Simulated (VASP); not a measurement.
Input of a VASP 6.6.1 run:

Contents of INCAR:

```
  PREC = Accurate
  ENCUT = 520
  EDIFF = 1E-6
  ISMEAR = 0
  SIGMA = 0.15
  LREAL = F
  LASPH = T
  NELM = 60
  ALGO = Fast
  ISIF = 2
  LWAVE = F
  LCHARG = F
  GGA = PE
  NBANDS = 13
```

KPOINTS

```
regular mesh
0
Gamma
  22 22 22
```

The input POSCAR:

```
W
1.0
   -0.7566634322      1.7811981549      1.7811981549
    1.7811981549     -0.7566634322      1.7811981549
    1.7811981549      1.7811981549     -0.7566634322
W
1
Direct
    0.0000000000      0.0000000000      0.0000000000
```

Potentials or basis: VASP PAW PBE potentials, release 64 (W_sv).

Launch:

```console
$ cat potpaw_PBE.64/W_sv/POTCAR > POTCAR
$ mpirun -np 1 vasp_std > vasp.out
```

(1) What does it give for the pressure?

(2) Estimate the band gap on the k mesh.

## Answers

(1) 2.7 GPa.

(2) zero (bands 7 and 8 overlap by 2.67 eV).

Caveat: spin-orbit coupling is left out, which moves the levels of the heavy elements.

The PBE single point behind this needed 64 s on one MPI rank of Intel Xeon 6975P-C (Granite Rapids). The host was shared, so the time is rough.
